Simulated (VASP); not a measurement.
# AgPt3 (Pm-3m) in VASP: a series of runs, part 3 of 3

VASP 6.6.1.

## Step 5: Relaxation of cell and atoms, LDA

This run uses another cell than the first one, of 14.83 Å³/atom.

Contents of INCAR:

```
SYSTEM = AgPt3
PREC = Accurate ; ENCUT = 500
EDIFF = 1E-7 ; ISMEAR = 1
SIGMA = 0.1 ; LREAL = .False.
LASPH = .True. ; NELM = 120
ALGO = Normal ; ISIF = 3
LWAVE = .False. ; LCHARG = .False.
IBRION = 2 ; NSW = 60
EDIFFG = -0.03 ; GGA_COMPAT = .False.
NELMIN = 4
```

Contents of KPOINTS:

```
regular mesh
0
Gamma
  5 5 5
  0 0 0
```

Contents of POSCAR:

```
AgPt3
1.0
    3.9000000000      0.0000000000      0.0000000000
    0.0000000000      3.9000000000      0.0000000000
    0.0000000000      0.0000000000      3.9000000000
Ag Pt
1 3
Direct
    0.0000000000      0.0000000000      0.0000000000
    0.0000000000      0.5000000000      0.5000000000
    0.5000000000      0.0000000000      0.5000000000
    0.5000000000      0.5000000000      0.0000000000
```

Potentials or basis: VASP PAW LDA potentials, release 64 (Ag, Pt).

Started as:

```sh
$ cat potpaw_LDA.64/Ag/POTCAR potpaw_LDA.64/Pt/POTCAR > POTCAR
$ mpirun -np 1 vasp_std > vasp.out
```

OUTCAR:

```text
SYSTEM = AgPt3
   PREC = Accurate
   ENCUT = 500
   EDIFF = 1E-7
   ISMEAR = 1
   LREAL = .False.
   LASPH = .True.
   NELM = 120
   ISIF = 3
   IBRION = 2
   NSW = 60
   EDIFFG = -0.03
   NELMIN = 4

 ion  position               nearest neighbor table
   1  0.000  0.000  0.000-   2 2.76   3 2.76   4 2.76   2 2.76   3 2.76   2 2.76   4 2.76   2 2.76
                             3 2.76   4 2.76   3 2.76   4 2.76
   2  0.000  0.500  0.500-   1 2.76   3 2.76   4 2.76   1 2.76   4 2.76   1 2.76   3 2.76   1 2.76
                             3 2.76   4 2.76   4 2.76   3 2.76
   3  0.500  0.000  0.500-   1 2.76   2 2.76   4 2.76   1 2.76   4 2.76   2 2.76   4 2.76   4 2.76
                             1 2.76   2 2.76   1 2.76   2 2.76
   4  0.500  0.500  0.000-   1 2.76   2 2.76   3 2.76   2 2.76   3 2.76   1 2.76   3 2.76   3 2.76
                             1 2.76   2 2.76   2 2.76   1 2.76

  LATTYP: Found a simple cubic cell.
 ALAT       =     3.9000000000

  Lattice vectors:

 A1 = (   3.9000000000,   0.0000000000,   0.0000000000)
 A2 = (   0.0000000000,   3.9000000000,   0.0000000000)
 A3 = (   0.0000000000,   0.0000000000,   3.9000000000)

Analysis of symmetry for initial positions (statically):
=====================================================================
 Subroutine PRICEL returns:
 Original cell was already a primitive cell.

 Routine SETGRP: Setting up the symmetry group for a
 simple cubic supercell.

 Subroutine GETGRP returns: Found 48 space group operations
 (whereof 48 operations were pure point group operations)
 out of a pool of 48 trial point group operations.

The static configuration has the point symmetry O_h .

Analysis of symmetry for dynamics (positions and initial velocities):
=====================================================================
 Subroutine PRICEL returns:
 Original cell was already a primitive cell.

 Routine SETGRP: Setting up the symmetry group for a
 simple cubic supercell.

 Subroutine GETGRP returns: Found 48 space group operations
 (whereof 48 operations were pure point group operations)
 out of a pool of 48 trial point group operations.

The dynamic configuration has the point symmetry O_h .

 Subroutine INISYM returns: Found 48 space group operations
 (whereof 48 operations are pure point group operations),
 and found     1 'primitive' translations

----------------------------------------------------------------------------------------

                                     Primitive cell

  volume of cell :      59.3190

  direct lattice vectors                    reciprocal lattice vectors
     3.900000000  0.000000000  0.000000000     0.256410256  0.000000000  0.000000000
     0.000000000  3.900000000  0.000000000     0.000000000  0.256410256  0.000000000
     0.000000000  0.000000000  3.900000000     0.000000000  0.000000000  0.256410256

  length of vectors
     3.900000000  3.900000000  3.900000000     0.256410256  0.256410256  0.256410256

  position of ions in fractional coordinates (direct lattice)
     0.000000000  0.000000000  0.000000000
     0.000000000  0.500000000  0.500000000
     0.500000000  0.000000000  0.500000000
     0.500000000  0.500000000  0.000000000

  ion indices of the primitive-cell ions
   primitive index   ion index
                 1           1
                 2           2
                 3           3
                 4           4

----------------------------------------------------------------------------------------

 KPOINTS: regular mesh

Automatic generation of k-mesh.
 Grid dimensions read from file:
 generate k-points for:    5    5    5

 Generating k-lattice:

  Cartesian coordinates                     Fractional coordinates (reciprocal lattice)
     0.051282051  0.000000000  0.000000000     0.200000000  0.000000000  0.000000000
     0.000000000  0.051282051  0.000000000     0.000000000  0.200000000  0.000000000
     0.000000000  0.000000000  0.051282051     0.000000000  0.000000000  0.200000000

  Length of vectors
     0.051282051  0.051282051  0.051282051

  Shift w.r.t. Gamma in fractional coordinates (k-lattice)
     0.000000000  0.000000000  0.000000000

 Subroutine IBZKPT returns following result:
 ===========================================

 Found     10 irreducible k-points:

 Following reciprocal coordinates:
            Coordinates               Weight
  0.000000  0.000000  0.000000      1.000000
  0.200000  0.000000  0.000000      6.000000
  0.400000  0.000000  0.000000      6.000000
  0.200000  0.200000  0.000000     12.000000
  0.400000  0.200000  0.000000     24.000000
  0.400000  0.400000  0.000000     12.000000
  0.200000  0.200000  0.200000      8.000000
  0.400000  0.200000  0.200000     24.000000
  0.400000  0.400000  0.200000     24.000000
  0.400000  0.400000  0.400000      8.000000
   k-points           NKPTS =     10   k-points in BZ     NKDIM =     10   number of bands    NBANDS=     24
   number of dos      NEDOS =    301   number of ions     NIONS =      4
   total plane-waves  NPLWV =  21952
   dimension x,y,z NGX =    28 NGY =   28 NGZ =   28
   dimension x,y,z NGXF=    56 NGYF=   56 NGZF=   56
   ions per type =               1   3
   NGX,Y,Z   is equivalent  to a cutoff of  11.94, 11.94, 11.94 a.u.
   NGXF,Y,Z  is equivalent  to a cutoff of  23.87, 23.87, 23.87 a.u.
 SYSTEM =  AgPt3
   PREC   = accura    normal or accurate (medium, high low for compatibility)
   ISTART =      0    job   : 0-new  1-cont  2-samecut
   ICHARG =      2    charge: 1-file 2-atom 10-const
   ISPIN  =      1    spin polarized calculation?
   LNONCOLLINEAR =      F non collinear calculations
   LSORBIT =      F    spin-orbit coupling
   LASPH  =      T    aspherical Exc in radial PAW
   ENCUT  =  500.0 eV  36.75 Ry    6.06 a.u.   7.11  7.11  7.11*2*pi/ulx,y,z
   NELM   =    120;   NELMIN=  4; NELMDL= -5     # of ELM steps
   EDIFF  = 0.1E-06   stopping-criterion for ELM
   LREAL  =      F    real-space projection
   EDIFFG = -.3E-01   stopping-criterion for IOM
   NSW    =     60    number of steps for IOM
   IBRION =      2    ionic relax: 0-MD 1-quasi-New 2-CG
   NFREE  =      1    steps in history (QN), initial steepest desc. (CG)
   ISIF   =      3    stress and relaxation
   ISYM   =      2    0-nonsym 1-usesym 2-fastsym
   POTIM  = 0.5000    time-step for ionic-motion
   TEBEG  =    0.0;   TEEND  =   0.0 temperature during run
   PSTRESS=    0.0 pullay stress
   NELECT =      41.0000    total number of electrons
   NUPDOWN=      -1.0000    fix difference up-down
   EMIN   =  10.00;   EMAX   =-10.00  energy-range for DOS
   EFERMI =   0.00;   METHOD = LEGACY
   ISMEAR =     1;   SIGMA  =   0.10  broadening in eV -4-tet -1-fermi 0-gaus
   EFERMI_NEDOS =   21; number of points for ismear=-14 and -15
   IALGO  =     38    algorithm
   IMIX   =      4    mixing-type and parameters
     AMIX     =   0.40;   BMIX     =  1.00
     AMIX_MAG =   1.60;   BMIX_MAG =  1.00
  volume/ion in A,a.u.               =      14.83       100.08
  Fermi-wavevector in a.u.,A,eV,Ry     =   1.447454  2.735292 28.505890  2.095124
  Thomas-Fermi vector in A             =   2.565407
   LORBIT       =      0    0 simple, 1 ext, 2 COOP (PROOUT), +10 PAW based schemes
   GGA     = CA    functional components
   LHFCALC =     F    Hartree Fock is set to
   AEXX    =    0.0000 exact exchange contribution
   IVDW    =     0    specifies the selected vdW correction
   LEPSILON=     F    determine dielectric tensor
   LRPA    =     F    only Hartree local field effects (RPA)
 conjugate gradient relaxation of ions
 non-spin polarized calculation
 Methfessel and Paxton  Order N= 1 SIGMA  =   0.10
  energy-cutoff  :      500.00
  volume of cell :       59.32
 maximum number of plane-waves:      1516
   NGX = 15   NGY = 15   NGZ = 15

--------------------------------------- Ionic step        1  -------------------------------------------

 number of electron      41.0000022 magnetization

 Free energy of the ion-electron system (eV)
  ---------------------------------------------------
  ext. energy  EPLUGINS =         0.00000000
  ---------------------------------------------------
  free energy    TOTEN  =       -26.08471582 eV

  energy without entropy =      -26.07968925  energy(sigma->0) =      -26.08304030

------------------------ aborting loop because EDIFF is reached ----------------------------------------

  FORCE on cell =-STRESS in cart. coord.  units (eV):
  Direction    XX          YY          ZZ          XY          YZ          ZX
  --------------------------------------------------------------------------------------
  -------------------------------------------------------------------------------------
  Total        1.2911447      1.2911447      1.2911447      0.0000000      0.0000000      0.0000000
  in kB       34.8731895     34.8731895     34.8731895      0.0000000      0.0000000      0.0000000
  external PRESSURE =      34.8731895 kB  Pullay stress =       0.0000000 kB
[... 61 lines left out ...]
  energy  without entropy=      -26.0379854646  energy(sigma->0) =      -26.04163816

--------------------------------------- Ionic step        3  -------------------------------------------

 number of electron      41.0000022 magnetization

 Free energy of the ion-electron system (eV)
  ---------------------------------------------------
  ext. energy  EPLUGINS =         0.00000000
  ---------------------------------------------------
  free energy    TOTEN  =       -26.09319454 eV

  energy without entropy =      -26.08768175  energy(sigma->0) =      -26.09135694

 E-fermi :  10.6242     XC(G=0): -13.6144

 val. band max:       10.6060826172   @ k =   0.4000   0.2000   0.0000
 cond. band min:      10.6488521586   @ k =   0.4000   0.2000   0.0000
 fundamental gap:      0.0427695414
 Fermi energy:        10.6242066223

 k-point     1 :       0.0000    0.0000    0.0000
  band No.  band energies     occupation
      1       0.9518      2.00000
      2       3.7098      2.00000
      3       3.7098      2.00000
      4       3.8582      2.00000
      5       4.1149      2.00000
      6       4.1149      2.00000
[... 290 lines left out ...]
  FREE ENERGIE OF THE ION-ELECTRON SYSTEM (eV)
  ---------------------------------------------------
  free  energy   TOTEN  =       -26.0931945428 eV

  energy  without entropy=      -26.0876817494  energy(sigma->0) =      -26.09135694

 reached required accuracy - stopping structural energy minimisation
```

OSZICAR:

```text
N       E                     dE             d eps       ncg     rms          rms(c)
DAV:   1     0.263632000924E+03    0.26363E+03   -0.20578E+04   480   0.159E+03
DAV:   2    -0.212361382339E+02   -0.28487E+03   -0.27866E+03   616   0.357E+02
DAV:   3    -0.276103558847E+02   -0.63742E+01   -0.63209E+01   512   0.575E+01
[... 28 lines left out ...]
DAV:   5    -0.260932212361E+02   -0.17929E-03   -0.33781E-03   480   0.483E-01    0.555E-02
DAV:   6    -0.260931852641E+02    0.35972E-04   -0.25338E-04   504   0.116E-01    0.208E-02
DAV:   7    -0.260931941466E+02   -0.88825E-05   -0.14905E-05   504   0.297E-02    0.650E-03
DAV:   8    -0.260931945476E+02   -0.40102E-06   -0.34835E-07   448   0.488E-03    0.127E-03
DAV:   9    -0.260931945428E+02    0.48640E-08   -0.11776E-07   240   0.259E-03
   3 F= -.26093195E+02 E0= -.26091357E+02  d E =-.847872E-02
```

CONTCAR:

```text
AgPt3
   1.00000000000000
     3.9175182981876251    0.0000000000000000    0.0000000000000000
     0.0000000000000000    3.9175182981876251    0.0000000000000000
    -0.0000000000000000    0.0000000000000000    3.9175182981876251
  Ag              Pt
     1     3
Direct
     0.0000000000000000    0.0000000000000000    0.0000000000000000
     0.0000000000000000    0.5000000000000000    0.5000000000000000
     0.5000000000000000    0.0000000000000000    0.5000000000000000
     0.5000000000000000    0.5000000000000000    0.0000000000000000

  0.00000000E+00  0.00000000E+00  0.00000000E+00
  0.00000000E+00  0.00000000E+00  0.00000000E+00
  0.00000000E+00  0.00000000E+00  0.00000000E+00
  0.00000000E+00  0.00000000E+00  0.00000000E+00
```

Wall time 37 s (1 thread of Intel Xeon 8481C, shared host); peak memory 0.15 GiB.

What came out:

```yaml
Free_energy: -26.0932 eV
Relaxed_volume: 15.03 Å³/atom
Relaxed_cell: a = 3.918 Å, b = 3.918 Å, c = 3.918 Å, α = 90.00°, β = 90.00°, γ = 90.00°
Space_group_after_relaxing_to_0.1_Å: Pm-3m (No. 221)
Energy_gained_by_relaxing: 2.1 meV/atom
Ionic_steps: 3
Pressure_after_relaxing: -0.1 GPa
Band_gap_on_the_k_mesh: zero (an odd number of electrons rules out a gap without spin polarisation)
```

Step by step:
```csv
step,energy change (eV),largest force (eV/Å),pressure (GPa),volume (Å³)
1,0.0000,0.0000,3.49,59.32
2,0.0413,0.0000,-7.59,62.13
3,-0.0085,0.0000,-0.05,60.12
```

Final structure:
```
CELL_PARAMETERS angstrom
3.91752 0.00000 0.00000
0.00000 3.91752 0.00000
0.00000 0.00000 3.91752
ATOMIC_POSITIONS crystal
Ag 0.00000 0.00000 0.00000
Pt 0.00000 0.50000 0.50000
Pt 0.50000 0.00000 0.50000
Pt 0.50000 0.50000 0.00000
```

Levels at points of the mesh, in eV from the Fermi level:
| k point | band 17 | band 18 | band 19 | band 20 | band 21 | band 22 | band 23 | band 24 |
| --- | --- | --- | --- | --- | --- | --- | --- | --- |
| (0.00, 0.00, 0.00) | -0.43 | 0.32 | 0.73 | 0.73 | 0.73 | 1.96 | 1.96 | 1.96 |

Caveat: spin-orbit coupling is left out, which moves the levels of the heavy elements.

## Step 6: Overview

| task | cell | k mesh | gap on the mesh (eV) | pressure (GPa) |
| --- | --- | --- | --- | --- |
| single point | a = 3.912 Å, 4 atoms, atomic positions A | 5 × 5 × 5 | none | 1.0 |
| single point | a = 4.808 Å, 4 atoms, atomic positions B | 4 × 4 × 4 | none | 0.9 |
| single point | a = 4.824 Å, 4 atoms, atomic positions B | 4 × 4 × 4 | none | 0.0 |
| relaxation of cell and atoms | relaxed from a = 3.900 Å, 4 atoms, atomic positions A | 5 × 5 × 5 | none | -0.1 |

Alike in all rows: level LDA; potentials or basis VASP PAW LDA potentials, release 64 (Ag, Pt); no spin polarisation; cutoff (eV) 500; smearing methfessel-paxton 0.1 eV.

Caveats: spin-orbit coupling is left out, which moves the levels of the heavy elements.

Absolute energies hang on the potentials; compare differences alone.

The gap in the log of VASP goes by the Fermi energy; the results here count the filled bands.